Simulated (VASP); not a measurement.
Set up this calculation in VASP 6.6.1, as the native input.

| Quantity | Value |
| --- | --- |
| Task | single point |
| Functional | PBE |
| Dispersion | D3(BJ) |
| Potentials or basis | VASP PAW PBE potentials, release 64 (Ga_d, N) |
| Cutoff | 520 eV |
| k mesh | 9 × 9 × 1 |
| Occupations | gaussian, width 0.05 eV |
| Spin | no spin polarisation |
| Dipole correction | yes |
| Further INCAR settings | ALGO = Normal; EDIFF = 1e-06; NBANDS = 26; NELMDL = -8 |

The structure of GaN lies in POSCAR:

```
GaN
1.0
    3.2065728721      0.0000000000      0.0000000000
   -1.6032864360      2.7769735663      0.0000000000
    0.0000000000      0.0000000000     17.5000000000
Ga N
2 2
Direct
    0.3333333333      0.6666666667      0.2571428571
    0.5000000000      1.0000000000      0.4914285714
    0.6666666667      0.3333333333      0.2571428571
    0.8333333333      0.6666666667      0.4914285714
```

This cell differs from its parent crystal: layers slid over each other.

The input as run:

INCAR

```
SYSTEM = GaN
PREC = Accurate ; ENCUT = 520
EDIFF = 1E-6 ; ISMEAR = 0
SIGMA = 0.05 ; LREAL = .False.
LASPH = .True. ; NELM = 120
ALGO = Normal ; ISIF = 2
LWAVE = .False. ; LCHARG = .False.
LDIPOL = .True. ; IDIPOL = 3
DIPOL = 0.5 0.5 0.374 ; GGA = PE
IVDW = 12 ; NBANDS = 26
GGA_COMPAT = .False. ; NELMDL = -8
```

KPOINTS

```
Automatic mesh
0
Gamma
  9 9 1
  0 0 0
```

Potentials or basis: VASP PAW PBE potentials, release 64 (Ga_d, N).

The run is started by

```console
$ cat potpaw_PBE.64/Ga_d/POTCAR potpaw_PBE.64/N/POTCAR > POTCAR
$ mpirun -np 1 vasp_std > vasp.out
```

Results of the run:

```yaml
Largest_force: 0.071 eV/Å
Band_gap_on_the_k_mesh: 1.80 eV (least direct gap 2.16 eV)
Dispersion_energy_per_atom: -0.118 eV
```

Caveat: the cell differs from its parent crystal (layers slid over each other).

Run time: 4.5 min on 1 thread of Intel Xeon 8259CL, on a shared host, peak memory 0.31 GiB.
